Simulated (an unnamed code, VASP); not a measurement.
## One calculation of Ge2H, two programs

INCAR

```
ALGO = Fast
DIPOL = 0.5 0.5 0.283
EDIFF = 1E-6
ENCUT = 520
GGA = PE
IDIPOL = 3
ISIF = 2
ISMEAR = 0
ISPIN = 2
IVDW = 12
LASPH = True
LCHARG = True
LDIPOL = True
LELF = True
LORBIT = 11
LREAL = False
LVACPOTAV = True
LVHAR = True
LWAVE = False
MAGMOM = 0 0 1
NBANDS = 26
NELM = 150
PREC = Accurate
SIGMA = 0.1
```

File KPOINTS:

```
k-points
0
Gamma
  9 9 1
```

POSCAR

```
Ge2H
1.0
    4.0226895460      0.0000000000      0.0000000000
   -2.0113447730      3.4837513384      0.0000000000
    0.0000000000      0.0000000000     17.6842610184
Ge H
2 1
Direct
    0.3333333333      0.6666666667      0.2648830513
    0.6666666667      0.3333333333      0.2261898304
    0.4444444444      0.5555555556      0.3593173055
```

Input for the unnamed code:

```yaml
crystal:
  lattice:
    - [4.022689546, 0.0, 0.0]
    - [-2.011344773, 3.4837513384, 0.0]
    - [0.0, 0.0, 17.6842610184]
  atoms:
    - { symbol: Ge, position: [0.3333333333, 0.6666666667, 0.2648830513] }
    - { symbol: Ge, position: [0.6666666667, 0.3333333333, 0.2261898304] }
    - { symbol: H, position: [0.4444444444, 0.5555555556, 0.3593173055], spin: 1.0 }
basis:
  ecutwfc: 420
kpoints:
  mp_grid: { grid: [9, 9, 1] }
hamiltonian:
  xc: pbe
  pseudopotentials: { kind: paw, paw: { folder: soft_1 } }
  dispersion: d3bj
scf:
  occupations: { method: gaussian, width: 0.1 }
output:
  forces: true
  eigenvalues: true
  populations: true
magnetization:
  spin_polarized: true
efield:
  axis: 3
  dipole_correction: true
  ramp_width: 0.04
```

Alike in both runs: task single point; functional PBE; dispersion D3(BJ); k mesh 9 × 9 × 1; occupations gaussian, width 0.1 eV; collinear spin.

|  | VASP | unnamed code |
| --- | --- | --- |
| version | VASP 6.6.1 | unnamed code |
| potentials or method | VASP PAW PBE potentials, release 64 (Ge_d, H) | scalar-relativistic, plane waves, PAW |
| plane-wave cutoff (eV) | 520 | 420 |
| valence electrons in the cell | 29 | 29 |

```csv
,VASP,unnamed code,unnamed code less VASP
gap on the k mesh at the Fermi level (eV),none,none,-
rms of the force components (eV/Å),0.832,0.832,-0.0007
net moment per atom (μB),0.26,0.26,-0.001
size of the moment on the site where the two differ most (μB),0.24,0.17,-0.065
"work function, face that differs most (eV)",5.03,5.03,+0.002
```

Site moments also hang on the region over which each program counts them. Atom by atom the forces differ by 0.001 eV/Å (rms over components). A gap of «none» marks a metal or a gap that the smearing closes.

Time and hardware:

- unnamed code: 46 s of wall time on 1 thread of an Arm Neoverse V2, started by `dft run input.yaml --threads 1 --pin off --max-ram 3072MiB --backend cpu --events-out ev --progress --plain --runs-dir out`.

Each time is that of a single run on a host shared with other jobs, which can slow it. A time includes anything else that the run computed. The unnamed code was a development build.
